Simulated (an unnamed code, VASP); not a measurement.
# One calculation of Si41H26O8, two programs

```
Si H O
1.0
     7.68059    7.68059    0.00000
    -7.68059    7.68059    0.00000
     0.00000    0.00000   24.06990
Si H O
41 26 8
Cartesian
  3.1405 7.6414 8.6539
  0.7013 11.5014 8.6720
  -6.9834 7.6789 8.6790
  0.7028 3.8121 8.6684
  3.1423 11.5362 8.6746
  -4.5451 7.6443 8.6653
  3.1361 3.8932 8.6774
  0.7011 7.6823 8.6738
  3.7862 9.5984 7.5026
  0.0600 13.4344 7.4835
  0.0823 1.9096 7.4509
  0.0559 5.7530 7.4891
  -3.9235 5.7532 7.4267
  -3.8887 9.6116 7.5315
  3.7523 5.7607 7.4006
  0.0812 9.5946 7.4538
  -1.9178 1.9221 6.2008
  -5.7833 5.7550 6.0058
  1.9533 1.9173 6.0362
  1.8849 5.7568 5.9985
  -1.9199 5.7632 6.1933
  -1.9217 9.6039 6.2100
  5.7646 5.7640 6.1858
  1.9424 9.5947 6.0249
  5.7614 7.6857 4.7983
  1.9195 11.5122 4.6991
  -5.7583 7.6833 4.7029
  1.9198 3.8292 4.6999
  -1.9192 3.8413 4.8011
  -1.9210 7.6860 4.8035
  -1.9193 11.5187 4.8014
  1.9180 7.6821 4.6964
  3.8403 7.6806 3.4089
  0.0000 11.5209 3.4089
  0.0000 0.0000 3.4089
  0.0000 3.8403 3.4089
  -3.8403 3.8403 3.4089
  -3.8403 7.6806 3.4089
  3.8403 3.8403 3.4089
  0.0000 7.6806 3.4089
  -3.2455 8.4384 11.3616
  3.8403 8.8577 2.5000
  3.8403 6.5035 2.5000
  0.0000 12.6980 2.5000
  0.0000 10.3438 2.5000
  0.0000 1.1771 2.5000
  0.0000 14.1841 2.5000
  0.0000 5.0174 2.5000
  0.0000 2.6632 2.5000
  -3.8403 5.0174 2.5000
  3.8403 10.3438 2.5000
  -3.8403 8.8577 2.5000
  -3.8403 6.5035 2.5000
  3.8403 5.0174 2.5000
  -3.8403 10.3438 2.5000
  0.0000 8.8577 2.5000
  0.0000 6.5035 2.5000
  3.6862 8.1383 10.8183
  0.0599 12.1709 10.7543
  0.0398 0.8170 10.6777
  0.2947 4.3607 10.8399
  -3.8085 4.7191 10.6317
  3.8590 4.9442 10.5260
  -0.0831 8.5172 10.6263
  -4.2752 9.2312 12.0966
  -2.5285 7.5393 12.3145
  -2.2731 9.3588 10.6975
  3.7571 7.3886 10.2065
  0.0876 11.3524 10.2325
  -7.5746 7.6261 10.2523
  0.1102 3.6249 10.2345
  3.7351 11.5184 10.2472
  -3.9768 7.4667 10.2311
  3.6867 4.0234 10.2593
  0.1197 7.6428 10.2534
```

Alike in both runs: task single point; functional PBE; dispersion D4; k mesh 1 × 1 × 1; occupations gaussian, width 0.03 eV; no spin polarisation.

```csv
,VASP,unnamed code
version,VASP 6.6.1,unnamed code
potentials or method,"VASP PAW PBE potentials, release 64 (Si, H, O)","scalar-relativistic, plane waves, PAW"
plane-wave cutoff (eV),520,420
valence electrons in the cell,238,238
```

```csv
,VASP,unnamed code,unnamed code less VASP
rms of the force components (eV/Å),0.091,0.086,-0.0056
```

Time and hardware:

|  | VASP | unnamed code |
| --- | --- | --- |
| wall time | not given | 4.4 s |
| run on | 1 core | 4 threads |
| processor | virtual AMD Turin | AMD EPYC 7R13 (Zen 3) |
| GPUs | none | 1 NVIDIA H100 GPU |
| launch command | `mpirun -np 1 vasp_gam > vasp.out` | not recorded |

Each run was timed once on a shared host, so it is rough. A run may also have computed things that aren't shown. The unnamed code was a development build. These times show the scale of the cost.
